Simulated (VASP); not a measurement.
## Cu2O5 (cubic X2O5 type): single point with PBE

Crystal: Cu2O5 (cubic X2O5 type).

```
Cu O
1.0
     4.94301    0.00000    0.00000
     0.00000    4.94301    0.00000
     0.00000    0.00000    4.94301
Cu O
4 10
Cartesian
  0.0000 0.0000 0.0000
  2.4715 2.4715 0.0000
  2.4715 0.0000 2.4715
  0.0000 2.4715 2.4715
  2.4715 0.0000 0.0000
  0.0000 2.4715 0.0000
  0.0000 0.0000 2.4715
  2.4715 2.4715 2.4715
  3.7073 3.7073 1.2358
  3.7073 1.2358 3.7073
  1.2358 3.7073 3.7073
  3.7073 1.2358 1.2358
  1.2358 3.7073 1.2358
  1.2358 1.2358 3.7073
```

```json
{"Program": "VASP 6.6.1", "Task": "single point", "Functional": "PBE", "Potentials or basis": "VASP PAW PBE potentials, release 64 (Cu, O)", "Cutoff": "520 eV", "k mesh": "11 × 11 × 11", "Occupations": "fermi-dirac, width 0.0612256 eV", "Spin": "no spin polarisation", "Dipole correction": "no", "Further INCAR settings": "ALGO = Normal; EDIFF = 1e-07; NBANDS = 65"}
```

* Pressure: 11.0 GPa
* Band gap on the k mesh: zero (bands 52 and 53 overlap by 0.50 eV)

Levels at points of the mesh, in eV from the Fermi level:
| k point | band 48 | band 49 | band 50 | band 51 | band 52 | band 53 | band 54 | band 55 | band 56 | band 57 |
| --- | --- | --- | --- | --- | --- | --- | --- | --- | --- | --- |
| (0.00, 0.00, 0.00) | -0.54 | -0.11 | -0.11 | -0.11 | 0.12 | 0.12 | 0.12 | 0.19 | 0.19 | 0.19 |

It took 18 min on 1 thread of Intel Xeon 8481C, with other jobs on the host, peak memory 0.44 GiB.

Caveat: the cell stands under pressure; semilocal functionals often make such compounds metallic where correlation or magnetic order opens a gap, which also shifts bond lengths. With open d or f shells a metallic result of PBE can be an artefact of self-interaction; +U or a hybrid may open a gap.
